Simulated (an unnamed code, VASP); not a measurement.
## One calculation of SrB2Te4, two programs

Contents of INCAR:

```
ALGO = Normal
EDIFF = 1E-6
ENCUT = 500
GGA = PE
GGA_COMPAT = False
ISIF = 2
ISMEAR = 0
LASPH = True
LCHARG = False
LREAL = False
LWAVE = False
NBANDS = 29
NELM = 120
PREC = Accurate
SIGMA = 0.1
```

The input KPOINTS:

```
k-points
0
Gamma
  4 4 4
```

The input POSCAR:

```
SrB2Te4
1.0
   -3.9140993161      3.9140993161      3.1682445471
    3.9140993161     -3.9140993161      3.1682445471
    3.9140993161      3.9140993161     -3.1682445471
Sr B Te
1 2 4
Direct
    0.0000000000      0.0000000000      0.0000000000
    0.5000000000      0.0000000000      0.5000000000
    0.0000000000      0.5000000000      0.5000000000
    0.9222824400      0.4222824400      0.8445648800
    0.0777175600      0.9222824400      0.5000000000
    0.4222824400      0.5777175600      0.5000000000
    0.5777175600      0.0777175600      0.1554351200
```

Input for the unnamed code:

```yaml
crystal:
  lattice:
    - [-3.9140993161, 3.9140993161, 3.1682445471]
    - [3.9140993161, -3.9140993161, 3.1682445471]
    - [3.9140993161, 3.9140993161, -3.1682445471]
  atoms:
    - { symbol: Sr, position: [0.0, 0.0, 0.0] }
    - { symbol: B, position: [0.5, 0.0, 0.5] }
    - { symbol: B, position: [0.0, 0.5, 0.5] }
    - { symbol: Te, position: [0.92228244, 0.42228244, 0.84456488] }
    - { symbol: Te, position: [0.07771756, 0.92228244, 0.5] }
    - { symbol: Te, position: [0.42228244, 0.57771756, 0.5] }
    - { symbol: Te, position: [0.57771756, 0.07771756, 0.15543512] }
basis:
  ecutwfc: 420
kpoints:
  mp_grid: { grid: [4, 4, 4] }
hamiltonian:
  xc: pbe
scf:
  occupations: { method: gaussian, width: 0.1 }
output:
  forces: true
  stress: true
  eigenvalues: true
```

Alike in both runs: task single point; functional PBE; k mesh 4 × 4 × 4; occupations gaussian, width 0.1 eV; no spin polarisation.

|  | VASP | unnamed code |
| --- | --- | --- |
| version | VASP 6.6.1 | unnamed code |
| potentials or method | VASP PAW PBE potentials, release 64 (Sr_sv, B, Te) | scalar-relativistic, plane waves, PAW |
| plane-wave cutoff (eV) | 500 | 420 |
| valence electrons in the cell | 40 | 80 |

```csv
,VASP,unnamed code,unnamed code less VASP
gap on the k mesh at the Fermi level (eV),none,none,-
pressure (GPa),-3.6,-3.6,-0.06
"traceless stress, the component that is largest in VASP (GPa)",-2.27,-2.25,+0.015
rms of the force components (eV/Å),0.870,0.872,+0.0020
```

Atom by atom the forces differ by 0.002 eV/Å (rms over components). A gap of «none» marks a metal or a gap that the smearing closes. The functional is the same, so the differences come from potentials, cutoffs and numerics. VASP's potentials hold 40 valence electrons a cell and the unnamed code's 80, so a difference there can come from the potentials and not from the codes.

Spin-orbit coupling is off throughout.
